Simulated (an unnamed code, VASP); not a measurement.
Ba2Y3Si4: VASP beside the unnamed code

```
CELL_PARAMETERS angstrom
3.24814 0.00000 0.00000
-1.62407 2.81297 0.00000
0.00000 0.00000 30.07816
ATOMIC_POSITIONS crystal
Ba 0.00000 0.00000 0.55979
Ba 0.00000 0.00000 0.44021
Y 0.00000 0.00000 0.26865
Y 0.00000 0.00000 0.73135
Y 0.33333 0.66667 0.50000
Si 0.33333 0.66667 0.21604
Si 0.33333 0.66667 0.67870
Si 0.33333 0.66667 0.32130
Si 0.33333 0.66667 0.78396
```

Change from the starting cell: species swapped into the Te2W3Se4 type (P-6m2, No. 187).

Alike in both runs: task single point; functional PBE; k mesh 6 × 6 × 1; occupations gaussian, width 0.1 eV; no spin polarisation.

```csv
,VASP,unnamed code
version,VASP 6.6.1,unnamed code
potentials or method,"VASP PAW PBE potentials, release 64 (Ba_sv, Y_sv, Si)","scalar-relativistic, plane waves, PAW"
plane-wave cutoff (eV),520,420
valence electrons in the cell,69,69
```

```csv
,VASP,unnamed code,unnamed code less VASP
gap on the k mesh at the Fermi level (eV),none,none,-
rms of the force components (eV/Å),3.204,3.023,-0.1808
```

Atom by atom the forces differ by 0.265 eV/Å (rms over components). A gap of «none» marks a metal or a gap that the smearing closes. The functional is the same, so the differences come from potentials, cutoffs and numerics.

The k mesh is coarse, so the values compare programs but aren't converged. Neither program's run includes spin-orbit coupling.

How long it took:

- unnamed code: 25 s of wall time on 1 thread of an Intel Xeon at 2.5 GHz (Skylake/Cascade Lake), started by `dft run input.yaml --threads 1 --pin off --max-ram 2560MiB --backend cpu --events-out ev --progress --plain --runs-dir out`.

Each run was timed once on a shared host, so it is rough. A run may also have computed things that aren't shown. The unnamed code was a development build. These times show the scale of the cost.
